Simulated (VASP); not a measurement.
A run of VASP 6.6.1 is set up as follows.

Contents of INCAR:

```
PREC = Accurate
ENCUT = 520
EDIFF = 1E-6
ISMEAR = 0
SIGMA = 0.02
LREAL = Auto
LASPH = True
NELM = 120
ALGO = Normal
ISIF = 2
LWAVE = False
LCHARG = False
GGA = PE
NELECT = 312.0
NBANDS = 182
GGA_COMPAT = False
KPAR = 2
NCORE = 2
```

Contents of KPOINTS:

```
Automatic mesh
0
Gamma
  2 2 2
```

File POSCAR:

```
Ba8Ti8O23
1.0
    7.9682000000      0.0000000000      0.0000000000
    0.0000000000      5.6741000000      5.6916000000
    0.0000000000     -5.6741000000      5.6916000000
Ba Ti O
8 8 23
Direct
    0.0064965739     -0.0035737910      0.0031220727
    0.0055057604     -0.0015300239      0.5028452955
    0.0041336814      0.5084049747      0.0022045200
    0.0046744560      0.5099686289      0.5023173715
    0.4935034261     -0.0035737910      0.0031220727
    0.4944942396     -0.0015300239      0.5028452955
    0.4958663186      0.5084049747      0.0022045200
    0.4953255440      0.5099686289      0.5023173715
    0.2500000000      0.2602236626      0.2584524566
    0.2500000000      0.2593610840      0.7648987023
    0.2500000000      0.7606742445      0.2590708184
    0.2500000000      0.7608787008      0.7577686040
    0.7500000000      0.2581089665      0.2715382328
    0.7500000000      0.2577023698      0.7278386029
    0.7500000000      0.7644360934      0.2586110287
    0.7500000000      0.7645058880      0.7643673638
   -0.0082323486      0.2441344461      0.2360071661
    0.2500000000      0.2453755145      0.4893437209
    0.2500000000      0.4900807457      0.2471010661
   -0.0082155317      0.2432934958      0.7603494166
    0.2500000000      0.2459726844      0.9929863078
    0.2500000000      0.4889331721      0.7453854729
   -0.0006039005      0.7460727092      0.2464805272
    0.2500000000      0.7464841789      0.4929581572
    0.2500000000      0.9915373868      0.2470013370
   -0.0013540072      0.7464668341      0.7447944984
    0.2500000000      0.7465466297      0.9915983559
    0.2500000000      0.9923011911      0.7453915491
    0.5082323486      0.2441344461      0.2360071661
    0.7500000000      0.2512913121      0.4994476717
    0.7500000000      0.4835434283      0.2352832637
    0.5082155317      0.2432934958      0.7603494166
    0.7500000000      0.4829529665      0.7625981966
    0.5006039005      0.7460727092      0.2464805272
    0.7500000000      0.7484852415      0.4897309016
    0.7500000000      0.9996953555      0.2383141673
    0.5013540072      0.7464668341      0.7447944984
    0.7500000000      0.7480405481      0.9927167082
    0.7500000000      1.0000188149      0.7593802996
```

Potentials or basis: VASP PAW PBE potentials, release 64 (Ba_sv, Ti_sv, O).

The run is started by

```console
$ cat potpaw_PBE.64/Ba_sv/POTCAR potpaw_PBE.64/Ti_sv/POTCAR potpaw_PBE.64/O/POTCAR > POTCAR
$ mpirun -np 4 vasp_std > vasp.out
```

(1) Estimate the largest force.

Results:

(1) 0.101 eV/Å.

Caveat: the cell carries a net charge on a neutralising background, which shifts energy and pressure.

Cost: a run of the PBE single point behind this (39 atoms in its input) took 5.4 min of wall time on 4 MPI ranks of Intel Xeon Platinum 8488C (Sapphire Rapids). The host was shared with other jobs, which can slow a run.
